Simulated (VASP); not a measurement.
# SiC (F-43m) in VASP: single point with r2SCAN

Aim: the single point of SiC with r2SCAN.

Everything below comes from runs of VASP 6.6.1. Logs are shortened: lines on timing, memory, paths and dates and some standing lists are left out, and cuts for length are marked.

**Measured values to compare with.**

From “Insight into the structural, elastic and electronic properties of a new orthorhombic 6O-SiC polytype”, 2020, pmc:7200658, for a bulk crystal of SiC: band gap 2.4 eV (indirect).

How close the calculation comes is told below.

**1. The cell of the first run**

The structure is cubic, space group F-43m (No. 216). Conventional cell: a = 4.359 Å, b = 4.359 Å, c = 4.359 Å, α = 90.00°, β = 90.00°, γ = 90.00°. Si (site symmetry -43m) has 4 C at 1.89 Å within 2.5 Å. C (site symmetry -43m) has 4 Si at 1.89 Å within 2.5 Å.

**2. Single point, r2SCAN**

The input, POSCAR:

```
SiC
1.0
    0.0000000000      2.1795510000      2.1795510000
    2.1795510000      0.0000000000      2.1795510000
    2.1795510000      2.1795510000      0.0000000000
Si C
1 1
Direct
    0.0000000000      0.0000000000      0.0000000000
    0.2500000000      0.2500000000      0.2500000000
```

The input, INCAR.step1:

```
SYSTEM = SiC
  ALGO = Normal
  EDIFF = 1E-5
  ENCUT = 660
  GGA = PE
  GGA_COMPAT = .FALSE.
  ISMEAR = -1
  LASPH = .TRUE.
  LCHARG = .FALSE.
  LREAL = .FALSE.
  LWAVE = .TRUE.
  NBANDS = 11
  NELM = 120
  PREC = Accurate
  SIGMA = 0.0822
```

The input, INCAR.step2:

```
SYSTEM = SiC
  ALGO = Normal
  EDIFF = 1E-6
  ENCUT = 660
  GGA_COMPAT = .FALSE.
  ISIF = 2
  ISMEAR = -1
  ISTART = 1
  LASPH = .TRUE.
  LCHARG = .TRUE.
  LELF = .TRUE.
  LMIXTAU = .TRUE.
  LREAL = .FALSE.
  LVHAR = .TRUE.
  LWAVE = .FALSE.
  METAGGA = R2SCAN
  NBANDS = 11
  NELM = 120
  PREC = Accurate
  SIGMA = 0.0822
```

The input, KPOINTS:

```
k-points
0
G
  10 10 10
  0 0 0
```

Potentials or basis: VASP PAW PBE potentials, release 64 (Si, C).

Command:

```bash
> cat potpaw_PBE.64/Si/POTCAR potpaw_PBE.64/C/POTCAR > POTCAR
> cp INCAR.step1 INCAR
> mpirun -np 1 vasp_std > vasp.out
> cp INCAR.step2 INCAR
> mpirun -np 1 vasp_std > vasp.out
```

OUTCAR:

```text
SYSTEM = SiC
   EDIFF = 1E-6
   ENCUT = 660
   ISIF = 2
   ISMEAR = -1
   ISTART = 1
   LASPH = .TRUE.
   LREAL = .FALSE.
   METAGGA = R2SCAN
   NELM = 120
   PREC = Accurate

 ion  position               nearest neighbor table
   1  0.000  0.000  0.000-   2 1.89   2 1.89   2 1.89   2 1.89
   2  0.250  0.250  0.250-   1 1.89   1 1.89   1 1.89   1 1.89

  LATTYP: Found a face centered cubic cell.
 ALAT       =     4.3591020000

  Lattice vectors:

 A1 = (   0.0000000000,   2.1795510000,   2.1795510000)
 A2 = (   2.1795510000,   0.0000000000,   2.1795510000)
 A3 = (   2.1795510000,   2.1795510000,   0.0000000000)

Analysis of symmetry for initial positions (statically):
=====================================================================
 Subroutine PRICEL returns:
 Original cell was already a primitive cell.

 Routine SETGRP: Setting up the symmetry group for a
 face centered cubic supercell.

 Subroutine GETGRP returns: Found 24 space group operations
 (whereof 24 operations were pure point group operations)
 out of a pool of 48 trial point group operations.

The static configuration has the point symmetry T_d .

Analysis of symmetry for dynamics (positions and initial velocities):
=====================================================================
 Subroutine PRICEL returns:
 Original cell was already a primitive cell.

 Routine SETGRP: Setting up the symmetry group for a
 face centered cubic supercell.

 Subroutine GETGRP returns: Found 24 space group operations
 (whereof 24 operations were pure point group operations)
 out of a pool of 48 trial point group operations.

The dynamic configuration has the point symmetry T_d .

 Subroutine INISYM returns: Found 24 space group operations
 (whereof 24 operations are pure point group operations),
 and found     1 'primitive' translations

----------------------------------------------------------------------------------------

                                     Primitive cell

  volume of cell :      20.7077

  direct lattice vectors                    reciprocal lattice vectors
     0.000000000  2.179551000  2.179551000    -0.229405047  0.229405047  0.229405047
     2.179551000  0.000000000  2.179551000     0.229405047 -0.229405047  0.229405047
     2.179551000  2.179551000  0.000000000     0.229405047  0.229405047 -0.229405047

  length of vectors
     3.082350584  3.082350584  3.082350584     0.397341197  0.397341197  0.397341197

  position of ions in fractional coordinates (direct lattice)
     0.000000000  0.000000000  0.000000000
     0.250000000  0.250000000  0.250000000

[... 79 lines left out ...]
   NSW    =      0    number of steps for IOM
   IBRION =     -1    ionic relax: 0-MD 1-quasi-New 2-CG
   NFREE  =      0    steps in history (QN), initial steepest desc. (CG)
   ISIF   =      2    stress and relaxation
   ISYM   =      2    0-nonsym 1-usesym 2-fastsym
   POTIM  = 0.5000    time-step for ionic-motion
   TEBEG  =    0.0;   TEEND  =   0.0 temperature during run
   PSTRESS=    0.0 pullay stress
   NELECT =       8.0000    total number of electrons
   NUPDOWN=      -1.0000    fix difference up-down
   EMIN   =  10.00;   EMAX   =-10.00  energy-range for DOS
   EFERMI =   0.00;   METHOD = LEGACY
   ISMEAR =    -1;   SIGMA  =   0.08  broadening in eV -4-tet -1-fermi 0-gaus
   EFERMI_NEDOS =   21; number of points for ismear=-14 and -15
   IALGO  =     38    algorithm
   IMIX   =      4    mixing-type and parameters
     AMIX     =   0.40;   BMIX     =  1.00
     AMIX_MAG =   1.60;   BMIX_MAG =  1.00
  volume/ion in A,a.u.               =      10.35        69.87
  Fermi-wavevector in a.u.,A,eV,Ry     =   1.192324  2.253167 19.342555  1.421638
  Thomas-Fermi vector in A             =   2.328365
   LORBIT       =      0    0 simple, 1 ext, 2 COOP (PROOUT), +10 PAW based schemes
   METAGGA = R2SCAN    functional components
   LHFCALC =     F    Hartree Fock is set to
   AEXX    =    0.0000 exact exchange contribution
   IVDW    =     0    specifies the selected vdW correction
   LEPSILON=     F    determine dielectric tensor
   LRPA    =     F    only Hartree local field effects (RPA)
 non-spin polarized calculation
  energy-cutoff  :      660.00
  volume of cell :       20.71
 maximum number of plane-waves:       821
 NGX is ok and might be reduce to    28

 number of electron       8.0000000 magnetization

 Free energy of the ion-electron system (eV)
  ---------------------------------------------------
  ext. energy  EPLUGINS =         0.00000000
  ---------------------------------------------------
  free energy    TOTEN  =       -19.33140344 eV

  energy without entropy =      -19.33140283  energy(sigma->0) =      -19.33140313

 E-fermi :   8.8869     XC(G=0): -11.9307

 val. band max:        7.9717549385   @ k =   0.0000   0.0000   0.0000
 cond. band min:       9.6992863779   @ k =   0.5000   0.5000   0.0000
 fundamental gap:      1.7275314394
 Fermi energy:         8.8868542371

 k-point     1 :       0.0000    0.0000    0.0000
  band No.  band energies     occupation
      1      -8.2003      2.00000
      2       7.9718      1.99997
      3       7.9718      1.99997
      4       7.9718      1.99997
      5      14.7971      0.00000
      6      15.8174      0.00000
      7      15.8174      0.00000
      8      15.8174      0.00000
      9      23.1779      0.00000
     10      23.1779      0.00000
     11      25.7240      0.00000
[... 309 lines left out ...]
 k-point    24 :       0.4000    0.3000    0.0000
  band No.  band energies     occupation
      1      -4.9685      2.00000
      2       2.1378      2.00000
      3       4.7025      2.00000
      4       5.2276      2.00000
      5      11.2697      0.00000
      6      14.1310      0.00000
      7      20.4623      0.00000
      8      20.7683      0.00000
      9      22.8047      0.00000
     10      27.0516      0.00000
     11      30.4552      0.00000

 [... further k-points ...]
[... 5 lines left out ...]
  --------------------------------------------------------------------------------------
  -------------------------------------------------------------------------------------
  Total       -0.1060680     -0.1060680     -0.1060680      0.0000000      0.0000000      0.0000000
  in kB       -8.2066084     -8.2066084     -8.2066084      0.0000000      0.0000000      0.0000000
  external PRESSURE =      -8.2066084 kB  Pullay stress =       0.0000000 kB

 VOLUME and BASIS-vectors are now :
 -----------------------------------------------------------------------------
  energy-cutoff  :      660.00
  volume of cell :       20.71
      direct lattice vectors                 reciprocal lattice vectors
     0.000000000  2.179551000  2.179551000    -0.229405047  0.229405047  0.229405047
     2.179551000  0.000000000  2.179551000     0.229405047 -0.229405047  0.229405047
     2.179551000  2.179551000  0.000000000     0.229405047  0.229405047 -0.229405047

 POSITION                                       TOTAL-FORCE (eV/Angst)
 -----------------------------------------------------------------------------------
      0.00000      0.00000      0.00000         0.000000      0.000000      0.000000
      1.08978      1.08978      1.08978        -0.000000     -0.000000     -0.000000
 -----------------------------------------------------------------------------------
    total drift:                               -0.000000     -0.000000     -0.000000

  FREE ENERGIE OF THE ION-ELECTRON SYSTEM (eV)
  ---------------------------------------------------
  free  energy   TOTEN  =       -19.3314034401 eV

  energy  without entropy=      -19.3314028278  energy(sigma->0) =      -19.33140313
```

OUTCAR.step1:

```text
SYSTEM = SiC
   EDIFF = 1E-5
   ENCUT = 660
   GGA = PE
   ISMEAR = -1
   LASPH = .TRUE.
   LREAL = .FALSE.
[... 556 lines left out ...]
      0.00000      0.00000      0.00000         0.000000      0.000000      0.000000
      1.08978      1.08978      1.08978        -0.000000     -0.000000     -0.000000
 -----------------------------------------------------------------------------------
    total drift:                               -0.000000     -0.000000     -0.000000

  FREE ENERGIE OF THE ION-ELECTRON SYSTEM (eV)
  ---------------------------------------------------
  free  energy   TOTEN  =       -15.0613088374 eV

  energy  without entropy=      -15.0613040151  energy(sigma->0) =      -15.06130643
```

OSZICAR.step1:

```text
N       E                     dE             d eps       ncg     rms          rms(c)
DAV:   1     0.574653491517E+01    0.57465E+01   -0.45874E+03  1090   0.751E+02
DAV:   2    -0.162253929321E+02   -0.21972E+02   -0.21003E+02  1311   0.120E+02
DAV:   3    -0.169103881645E+02   -0.68500E+00   -0.68298E+00  1282   0.174E+01
DAV:   4    -0.169131419228E+02   -0.27538E-02   -0.27536E-02  1191   0.137E+00
DAV:   5    -0.169131542309E+02   -0.12308E-04   -0.12308E-04  1284   0.854E-02    0.879E+00
DAV:   6    -0.151184526240E+02    0.17947E+01   -0.64847E+00  1154   0.114E+01    0.389E+00
DAV:   7    -0.150689068698E+02    0.49546E-01   -0.38382E-01  1244   0.355E+00    0.177E+00
DAV:   8    -0.150610899568E+02    0.78169E-02   -0.20300E-02  1175   0.955E-01    0.172E-01
DAV:   9    -0.150611956580E+02   -0.10570E-03   -0.16433E-03  1284   0.232E-01    0.112E-01
DAV:  10    -0.150613065628E+02   -0.11090E-03   -0.24094E-04  1166   0.944E-02    0.264E-02
DAV:  11    -0.150613088374E+02   -0.22746E-05   -0.43083E-05  1235   0.342E-02
   1 F= -.15061309E+02 E0= -.15061306E+02  d E =-.482236E-05
```

It took 70 s on 1 thread of Intel Xeon 8481C, shared host; peak memory 0.16 GiB.

Results:

- Free energy: -19.3314 eV
- Pressure: -0.8 GPa
- Band gap on the k mesh: 1.73 eV (least direct gap 5.06 eV)

Caveat: the PAW data sets were made with another functional, which shifts forces and pressure a little.

**3. How close it comes**

Step 2. Measured gap of SiC: 2.4 eV (indirect; quoted in “Insight into the structural, elastic and electronic properties of a new orthorhombic 6O-SiC polytype”, 2020, pmc:7200658). This calculation gives 1.73 eV (-0.67 eV). The value is that of r2SCAN on a finite k mesh, which can miss the band edges, without temperature or zero-point motion.
